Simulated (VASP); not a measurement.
## MgSe: single point with PBE+D4

MgSe:

```
Mg Se
1.0
     0.00000    2.96893    2.96893
     2.96893    0.00000    2.96893
     2.96893    2.96893    0.00000
Mg Se
1 1
Cartesian
  0.0000 0.0000 0.0000
  1.4845 1.4845 1.4845
```

```
Program                : VASP 6.6.1
Task                   : single point
Functional             : PBE
Dispersion             : D4
Potentials or basis    : VASP PAW PBE potentials, release 64 (Mg, Se)
Cutoff                 : 600 eV
k mesh                 : 4 × 4 × 4
Occupations            : methfessel-paxton, width 0.026 eV
Spin                   : no spin polarisation
Dipole correction      : no
Further INCAR settings : ALGO = Normal; EDIFF = 1e-06; NBANDS = 11
```

| Item | Value |
| --- | --- |
| Pressure | -0.2 GPa |
| Band gap on the k mesh | 2.65 eV, direct |
| Dispersion energy per atom | -0.233 eV |

Levels at points of the mesh, in eV from the valence-band top:
| k point | band 1 | band 2 | band 3 | band 4 | band 5 | band 6 | band 7 | band 8 | band 9 |
| --- | --- | --- | --- | --- | --- | --- | --- | --- | --- |
| (0.00, 0.00, 0.00) | -11.61 | 0.00 | 0.00 | 0.00 | 2.65 | 7.12 | 7.12 | 7.12 | 10.29 |
| (0.50, 0.00, 0.00) | -11.05 | -3.22 | -0.37 | -0.37 | 4.23 | 6.93 | 6.93 | 8.20 | 11.60 |
| (0.50, 0.50, 0.00) | -10.86 | -2.95 | -1.11 | -1.11 | 3.42 | 4.89 | 10.75 | 11.30 | 11.30 |

Run time: 11 s on 1 thread of AMD EPYC 7R13 Processor (Zen 3), with other jobs on the host, peak memory 0.17 GiB.

Caveat: the k points lie up to 0.46 Å⁻¹ apart.
